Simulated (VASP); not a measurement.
Input of a VASP 6.6.1 run:

The input INCAR:

```
ALGO = Normal
EDIFF = 1E-6
ENCUT = 500
GGA = PE
GGA_COMPAT = F
ISIF = 2
ISMEAR = 0
LASPH = T
LCHARG = T
LELF = T
LREAL = F
LVHAR = T
LWAVE = F
NBANDS = 28
NELM = 120
PREC = Accurate
SIGMA = 0.02
```

The input KPOINTS:

```
k-points
0
Gamma
  6 6 4
```

The input POSCAR:

```
TePb
1.0
    4.6456710126      0.0000000000      0.0000000000
    0.0000000000      4.6456710126      0.0000000000
    0.0000000000      0.0000000000      6.5699709102
Pb Te
2 2
Direct
    0.0000000000      0.0000000000      0.0000000000
    0.5000000000      0.5000000000      0.5000000000
    0.5000000000      0.5000000000      0.0000000000
    0.0000000000      0.0000000000      0.5000000000
```

Potentials or basis: VASP PAW PBE potentials, release 64 (Pb_d, Te).

Command:

```bash
$ cat potpaw_PBE.64/Pb_d/POTCAR potpaw_PBE.64/Te/POTCAR > POTCAR
$ mpirun -np 1 vasp_std > vasp.out
```

(1) Predict the band gap on the k mesh.

(2) What does it give for the pressure?

Answers

(1) 0.83 eV.

(2) -0.1 GPa.

Caveat: spin-orbit coupling is left out, which moves the levels of the heavy elements.

Time and hardware: the PBE single point behind this (4 atoms in its input) took 90 s of wall time on one MPI rank of Intel Xeon 8481C. The host was shared, so the time is rough.
